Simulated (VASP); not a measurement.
# Ta (I4/mmm) in VASP: further runs

The runs below take Ta through single point, with r2SCAN.

Everything below comes from runs of VASP 6.6.1. Logs are shortened: lines on timing, memory, paths and dates and some standing lists are left out, and cuts for length are marked.

## Step 1: The cell of the first run

Symmetry: I4/mmm, No. 139, tetragonal system. The conventional cell has a = 3.239 Å, b = 3.239 Å, c = 3.391 Å, α = 90.00°, β = 90.00°, γ = 90.00°. Within 3.8 Å of Ta (site symmetry 4/mmm) lie 14 Ta at 2.85 to 3.39 Å.

## Step 2: Single point, r2SCAN (biaxial strain in the a-b plane: -2.0 %, then relaxed in part)

The input, POSCAR:

```
Ta
1.0
    3.2385714318      0.0000000000      0.0000000000
    0.0000000000      3.2385714318      0.0000000000
    0.0000000000      0.0000000000      3.3914989845
Ta
2
Direct
    0.0000000000      0.0000000000      0.0000000000
    0.5000000000      0.5000000000      0.5000000000
```

The input, INCAR.step1:

```
ALGO = Normal ; EDIFF = 1E-4
ENCUT = 520 ; GGA = PE
ISMEAR = 0 ; LASPH = True
LCHARG = False ; LREAL = False
LWAVE = True ; NBANDS = 18
NELM = 100 ; PREC = Accurate
SIGMA = 0.1
```

The input, INCAR.step2:

```
ALGO = Normal ; EDIFF = 1E-6
ENCUT = 520 ; ISIF = 2
ISMEAR = 0 ; ISTART = 1
LASPH = True ; LCHARG = False
LMIXTAU = True ; LREAL = False
LWAVE = False ; METAGGA = R2SCAN
NBANDS = 18 ; NELM = 100
PREC = Accurate ; SIGMA = 0.1
```

The input, KPOINTS:

```
k-points
0
Gamma
  16 16 16
```

Potentials or basis: VASP PAW PBE potentials, release 64 (Ta_pv).

Run with:

```bash
> cat potpaw_PBE.64/Ta_pv/POTCAR > POTCAR
> cp INCAR.step1 INCAR
> mpirun -np 1 vasp_std > vasp.out
> cp INCAR.step2 INCAR
> mpirun -np 1 vasp_std > vasp.out
```

OUTCAR:

```text
EDIFF = 1E-6
   ENCUT = 520
   ISIF = 2
   ISMEAR = 0
   ISTART = 1
   LASPH = True
   LREAL = False
   METAGGA = R2SCAN
   NELM = 100
   PREC = Accurate

 ion  position               nearest neighbor table
   1  0.000  0.000  0.000-   2 2.85   2 2.85   2 2.85   2 2.85   2 2.85   2 2.85   2 2.85   2 2.85

   2  0.500  0.500  0.500-   1 2.85   1 2.85   1 2.85   1 2.85   1 2.85   1 2.85   1 2.85   1 2.85

  LATTYP: Found a simple tetragonal cell.
 ALAT       =     3.2385714318
 C/A-ratio  =     1.0472206823

  Lattice vectors:

 A1 = (   3.2385714318,   0.0000000000,   0.0000000000)
 A2 = (   0.0000000000,   3.2385714318,   0.0000000000)
 A3 = (   0.0000000000,   0.0000000000,   3.3914989845)

Analysis of symmetry for initial positions (statically):
=====================================================================
 Subroutine PRICEL returns following result:

  LATTYP: Found a body centered tetragonal cell.
 ALAT       =     3.2385714318
 C/A-ratio  =     1.0472206823

  Lattice vectors:

 A1 = (  -1.6192857159,  -1.6192857159,  -1.6957494923)
 A2 = (   1.6192857159,   1.6192857159,  -1.6957494923)
 A3 = (   1.6192857159,  -1.6192857159,   1.6957494923)

   2 primitive cells build up your supercell.

 Routine SETGRP: Setting up the symmetry group for a
 simple tetragonal supercell.

 Subroutine GETGRP returns: Found 16 space group operations
 (whereof 16 operations were pure point group operations)
 out of a pool of 16 trial point group operations.

The static configuration has the point symmetry D_4h.

Analysis of symmetry for dynamics (positions and initial velocities):
=====================================================================
 Subroutine PRICEL returns following result:

  LATTYP: Found a body centered tetragonal cell.
 ALAT       =     3.2385714318
 C/A-ratio  =     1.0472206823

  Lattice vectors:

 A1 = (  -1.6192857159,  -1.6192857159,  -1.6957494923)
 A2 = (   1.6192857159,   1.6192857159,  -1.6957494923)
 A3 = (   1.6192857159,  -1.6192857159,   1.6957494923)

   2 primitive cells build up your supercell.

 Routine SETGRP: Setting up the symmetry group for a
 simple tetragonal supercell.

[... 88 lines left out ...]
   dimension x,y,z NGXF=    48 NGYF=   48 NGZF=   56
   ions per type =               2
   NGX,Y,Z   is equivalent  to a cutoff of  12.32, 12.32, 13.73 a.u.
   NGXF,Y,Z  is equivalent  to a cutoff of  24.64, 24.64, 27.45 a.u.
 SYSTEM =  unknown system
   PREC   = accura    normal or accurate (medium, high low for compatibility)
   ISTART =      1    job   : 0-new  1-cont  2-samecut
   ICHARG =      0    charge: 1-file 2-atom 10-const
   ISPIN  =      1    spin polarized calculation?
   LNONCOLLINEAR =      F non collinear calculations
   LSORBIT =      F    spin-orbit coupling
   LASPH  =      T    aspherical Exc in radial PAW
   ENCUT  =  520.0 eV  38.22 Ry    6.18 a.u.   6.02  6.02  6.31*2*pi/ulx,y,z
   NELM   =    100;   NELMIN=  2; NELMDL=  0     # of ELM steps
   EDIFF  = 0.1E-05   stopping-criterion for ELM
   LREAL  =      F    real-space projection
   EDIFFG = 0.1E-04   stopping-criterion for IOM
   NSW    =      0    number of steps for IOM
   IBRION =     -1    ionic relax: 0-MD 1-quasi-New 2-CG
   NFREE  =      0    steps in history (QN), initial steepest desc. (CG)
   ISIF   =      2    stress and relaxation
   ISYM   =      2    0-nonsym 1-usesym 2-fastsym
   POTIM  = 0.5000    time-step for ionic-motion
   TEBEG  =    0.0;   TEEND  =   0.0 temperature during run
   PSTRESS=    0.0 pullay stress
   NELECT =      22.0000    total number of electrons
   NUPDOWN=      -1.0000    fix difference up-down
   EMIN   =  10.00;   EMAX   =-10.00  energy-range for DOS
   EFERMI =   0.00;   METHOD = LEGACY
   ISMEAR =     0;   SIGMA  =   0.10  broadening in eV -4-tet -1-fermi 0-gaus
   EFERMI_NEDOS =   21; number of points for ismear=-14 and -15
   IALGO  =     38    algorithm
   IMIX   =      4    mixing-type and parameters
     AMIX     =   0.40;   BMIX     =  1.00
     AMIX_MAG =   1.60;   BMIX_MAG =  1.00
  volume/ion in A,a.u.               =      17.79       120.02
  Fermi-wavevector in a.u.,A,eV,Ry     =   1.394814  2.635816 26.470202  1.945505
  Thomas-Fermi vector in A             =   2.518326
   LORBIT       =      0    0 simple, 1 ext, 2 COOP (PROOUT), +10 PAW based schemes
   METAGGA = R2SCAN    functional components
   LHFCALC =     F    Hartree Fock is set to
   AEXX    =    0.0000 exact exchange contribution
   IVDW    =     0    specifies the selected vdW correction
   LEPSILON=     F    determine dielectric tensor
   LRPA    =     F    only Hartree local field effects (RPA)
 non-spin polarized calculation
 Gauss-broadening in eV      SIGMA  =   0.10
  energy-cutoff  :      520.00
  volume of cell :       35.57
 maximum number of plane-waves:       984
   NGX = 13   NGY = 13   NGZ = 13

 number of electron      22.0000004 magnetization

 Free energy of the ion-electron system (eV)
  ---------------------------------------------------
  ext. energy  EPLUGINS =         0.00000000
  ---------------------------------------------------
  free energy    TOTEN  =       -97.13971274 eV

  energy without entropy =      -97.12708407  energy(sigma->0) =      -97.13339840

 E-fermi :   5.4243     XC(G=0): -13.8447

 val. band max:        5.4227569476   @ k =   0.5000   0.0625   0.3125
 cond. band min:       5.4270831667   @ k =   0.1250   0.1250   0.3125
 fundamental gap:      0.0043262191
 Fermi energy:         5.4243280376

 k-point     1 :       0.0000    0.0000    0.0000
  band No.  band energies     occupation
      1     -29.7128      2.00000
      2     -29.5883      2.00000
      3     -29.5883      2.00000
      4     -28.7483      2.00000
      5     -28.7420      2.00000
      6     -28.7420      2.00000
[... 481 lines left out ...]
      5     -29.0476      2.00000
      6     -29.0476      2.00000
[... 10 lines left out ...]
     17      11.3575      0.00000
     18      11.3575      0.00000

 [... further k-points ...]
[... 5 lines left out ...]
  --------------------------------------------------------------------------------------
  -------------------------------------------------------------------------------------
  Total        1.2799597      1.2799597      0.1536395      0.0000000      0.0000000     -0.0000000
  in kB       57.6511846     57.6511846      6.9201402      0.0000000      0.0000000     -0.0000000
  external PRESSURE =      40.7408365 kB  Pullay stress =       0.0000000 kB

 VOLUME and BASIS-vectors are now :
 -----------------------------------------------------------------------------
  energy-cutoff  :      520.00
  volume of cell :       35.57
      direct lattice vectors                 reciprocal lattice vectors
     3.238571432  0.000000000  0.000000000     0.308778121  0.000000000  0.000000000
     0.000000000  3.238571432  0.000000000     0.000000000  0.308778121  0.000000000
     0.000000000  0.000000000  3.391498985     0.000000000  0.000000000  0.294854872

 POSITION                                       TOTAL-FORCE (eV/Angst)
 -----------------------------------------------------------------------------------
      0.00000      0.00000      0.00000        -0.000000      0.000000      0.000000
      1.61929      1.61929      1.69575         0.000000      0.000000     -0.000000
 -----------------------------------------------------------------------------------
    total drift:                                0.000000      0.000000     -0.000000

  FREE ENERGIE OF THE ION-ELECTRON SYSTEM (eV)
  ---------------------------------------------------
  free  energy   TOTEN  =       -97.1397127359 eV

  energy  without entropy=      -97.1270840658  energy(sigma->0) =      -97.13339840
```

Wall time 14 min (1 thread of Intel Xeon 8259CL, shared host); peak memory 0.32 GiB.

What came out:

* Free energy: -97.1397 eV
* Pressure: 4.1 GPa
* Band gap on the k mesh: zero (bands 11 and 12 overlap by 3.04 eV)

Caveat: the cell differs from its parent crystal (biaxial strain in the a-b plane: -2.0 %, then relaxed in part); the stress differs along the axes, from 1 to 6 GPa; the PAW data sets were made with another functional, which shifts forces and pressure a little; spin-orbit coupling is left out, which moves the levels of the heavy elements.

## Step 3: Single point, r2SCAN (biaxial strain in the a-b plane: +2.0 %, then relaxed in part)

The input, POSCAR:

```
Ta
1.0
    3.3707580209      0.0000000000      0.0000000000
    0.0000000000      3.3707580209      0.0000000000
    0.0000000000      0.0000000000      3.2256343952
Ta
2
Direct
    0.0000000000      0.0000000000      0.0000000000
    0.5000000000      0.5000000000      0.5000000000
```

The input, INCAR.step1:

```
PREC = Accurate
ENCUT = 520
ISMEAR = 0
SIGMA = 0.1
LREAL = False
LASPH = True
NELM = 100
NBANDS = 18
GGA = PE
ALGO = Normal
EDIFF = 1E-4
LWAVE = True
LCHARG = False
```

The input, INCAR.step2:

```
PREC = Accurate
ENCUT = 520
EDIFF = 1E-7
ISMEAR = 0
SIGMA = 0.1
LREAL = False
LASPH = True
NELM = 100
ALGO = Normal
ISIF = 2
LWAVE = False
LCHARG = True
METAGGA = R2SCAN
LMIXTAU = True
LELF = True
LVHAR = True
NBANDS = 18
ISTART = 1
```

The input, KPOINTS:

```
regular mesh
0
Gamma
  16 16 16
```

Potentials or basis: VASP PAW PBE potentials, release 64 (Ta_pv).

Run with:

```bash
> cat potpaw_PBE.64/Ta_pv/POTCAR > POTCAR
> cp INCAR.step1 INCAR
> mpirun -np 1 vasp_std > vasp.out
> cp INCAR.step2 INCAR
> mpirun -np 1 vasp_std > vasp.out
```

OUTCAR:

```text
PREC = Accurate
   ENCUT = 520
   EDIFF = 1E-7
   ISMEAR = 0
   LREAL = False
   LASPH = True
   NELM = 100
   ISIF = 2
   METAGGA = R2SCAN
   ISTART = 1

 ion  position               nearest neighbor table
   1  0.000  0.000  0.000-   2 2.88   2 2.88   2 2.88   2 2.88   2 2.88   2 2.88   2 2.88   2 2.88

   2  0.500  0.500  0.500-   1 2.88   1 2.88   1 2.88   1 2.88   1 2.88   1 2.88   1 2.88   1 2.88

  LATTYP: Found a simple tetragonal cell.
 ALAT       =     3.3707580209
 C/A-ratio  =     0.9569462937

  Lattice vectors:

 A1 = (   3.3707580209,   0.0000000000,   0.0000000000)
 A2 = (   0.0000000000,   3.3707580209,   0.0000000000)
 A3 = (   0.0000000000,   0.0000000000,   3.2256343952)

Analysis of symmetry for initial positions (statically):
=====================================================================
 Subroutine PRICEL returns following result:

  LATTYP: Found a body centered tetragonal cell.
 ALAT       =     3.3707580209
 C/A-ratio  =     0.9569462937

  Lattice vectors:

 A1 = (  -1.6853790104,  -1.6853790104,  -1.6128171976)
 A2 = (   1.6853790104,   1.6853790104,  -1.6128171976)
 A3 = (   1.6853790104,  -1.6853790104,   1.6128171976)

[... 180 lines left out ...]

 E-fermi :   5.1904     XC(G=0): -13.6713

 val. band max:        5.1892821570   @ k =   0.3125   0.0000   0.1875
 cond. band min:       5.1937637189   @ k =   0.1875   0.1250   0.3125
 fundamental gap:      0.0044815619
 Fermi energy:         5.1903859085

 k-point     1 :       0.0000    0.0000    0.0000
  band No.  band energies     occupation
      1     -29.9533      2.00000
      2     -29.9533      2.00000
      3     -29.8434      2.00000
      4     -29.1125      2.00000
      5     -29.1125      2.00000
      6     -29.1023      2.00000
[... 481 lines left out ...]
      5     -29.3939      2.00000
      6     -29.3939      2.00000
[... 10 lines left out ...]
     17      10.2745      0.00000
     18      10.2745      0.00000

 [... further k-points ...]

------------------------ aborting loop because EDIFF is reached ----------------------------------------

  FORCE on cell =-STRESS in cart. coord.  units (eV):
  Direction    XX          YY          ZZ          XY          YZ          ZX
  --------------------------------------------------------------------------------------
  -------------------------------------------------------------------------------------
  Total       -0.8056785     -0.8056785      0.1329329      0.0000000      0.0000000     -0.0000000
  in kB      -35.2210304    -35.2210304      5.8112914      0.0000000      0.0000000     -0.0000000
  external PRESSURE =     -21.5435898 kB  Pullay stress =       0.0000000 kB

 VOLUME and BASIS-vectors are now :
 -----------------------------------------------------------------------------
  energy-cutoff  :      520.00
  volume of cell :       36.65
      direct lattice vectors                 reciprocal lattice vectors
     3.370758021  0.000000000  0.000000000     0.296669175  0.000000000  0.000000000
     0.000000000  3.370758021  0.000000000     0.000000000  0.296669175  0.000000000
     0.000000000  0.000000000  3.225634395     0.000000000  0.000000000  0.310016536

 POSITION                                       TOTAL-FORCE (eV/Angst)
 -----------------------------------------------------------------------------------
      0.00000      0.00000      0.00000         0.000000      0.000000      0.000000
      1.68538      1.68538      1.61282        -0.000000     -0.000000     -0.000000
 -----------------------------------------------------------------------------------
    total drift:                               -0.000000      0.000000      0.000000

  FREE ENERGIE OF THE ION-ELECTRON SYSTEM (eV)
  ---------------------------------------------------
  free  energy   TOTEN  =       -97.1469592357 eV

  energy  without entropy=      -97.1336065872  energy(sigma->0) =      -97.14028291
```

It took 19 min on 1 thread of Intel Xeon 8259CL, shared host; peak memory 0.33 GiB.

What came out:

```yaml
Free_energy: -97.1470 eV
Pressure: -2.2 GPa
Band_gap_on_the_k_mesh: zero (bands 11 and 12 overlap by 2.70 eV)
```

Levels at points of the mesh, in eV from the Fermi level:
```csv
k point,band 9,band 10,band 11,band 12,band 13,band 14
"(0.00, 0.00, 0.00)",-3.79,0.45,1.06,1.06,3.83,4.66
"(0.50, 0.00, 0.00)",-0.92,-0.92,1.19,1.19,1.69,1.69
"(0.50, 0.50, 0.00)",-1.09,-1.09,1.17,1.17,3.60,3.60
"(0.00, 0.00, 0.50)",-0.73,-0.73,1.08,1.08,1.08,1.08
"(0.50, 0.00, 0.50)",-1.71,-1.71,1.51,1.51,4.24,4.24
"(0.50, 0.50, 0.50)",-1.42,-1.42,-1.16,-1.16,5.16,5.16
```

Caveat: the cell differs from its parent crystal (biaxial strain in the a-b plane: +2.0 %, then relaxed in part); the PAW data sets were made with another functional, which shifts forces and pressure a little; spin-orbit coupling is left out, which moves the levels of the heavy elements.
